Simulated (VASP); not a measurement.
Here is a VASP 6.6.1 calculation.

The input POSCAR:

```
Ag
1.0
   -1.6556540000      1.6556540000      1.9040021000
    1.6556540000     -1.6556540000      1.9040021000
    1.6556540000      1.6556540000     -1.9040021000
Ag
1
Direct
    0.0000000000      0.0000000000      0.0000000000
```

Contents of INCAR.step1:

```
  PREC = Accurate
  ENCUT = 520
  ISMEAR = 0
  SIGMA = 0.15
  LREAL = F
  LASPH = T
  NELM = 80
  NBANDS = 12
  GGA = PE
  ALGO = Normal
  EDIFF = 1E-4
  LWAVE = T
  LCHARG = F
```

File INCAR.step2:

```
  PREC = Accurate
  ENCUT = 520
  EDIFF = 1E-6
  ISMEAR = 0
  SIGMA = 0.15
  LREAL = F
  LASPH = T
  NELM = 80
  ALGO = Normal
  ISIF = 2
  LWAVE = F
  LCHARG = F
  METAGGA = R2SCAN
  LMIXTAU = T
  NBANDS = 12
  ISTART = 1
```

File KPOINTS:

```
Automatic mesh
0
Gamma
  20 20 20
```

Potentials or basis: VASP PAW PBE potentials, release 64 (Ag).

The run is started by

```bash
$ cat potpaw_PBE.64/Ag/POTCAR > POTCAR
$ cp INCAR.step1 INCAR
$ mpirun -np 1 vasp_std > vasp.out
$ cp INCAR.step2 INCAR
$ mpirun -np 1 vasp_std > vasp.out
```

(1) Predict the band gap on the k mesh.

(2) Estimate the pressure.

## Answers

(1) zero (an odd number of electrons rules out a gap without spin polarisation).

(2) -11.0 GPa.

Caveat: the cell differs from its parent crystal (strain +0.1500 x Voigt [0, 0, 1, 0, 0, 0]); the cell stands under tension; the PAW data sets were made with another functional, which shifts forces and pressure a little.

Cost: a run of the r2SCAN single point behind this took 2.1 min on one MPI rank of Intel Xeon 6975P-C (Granite Rapids). The host was shared with other jobs.
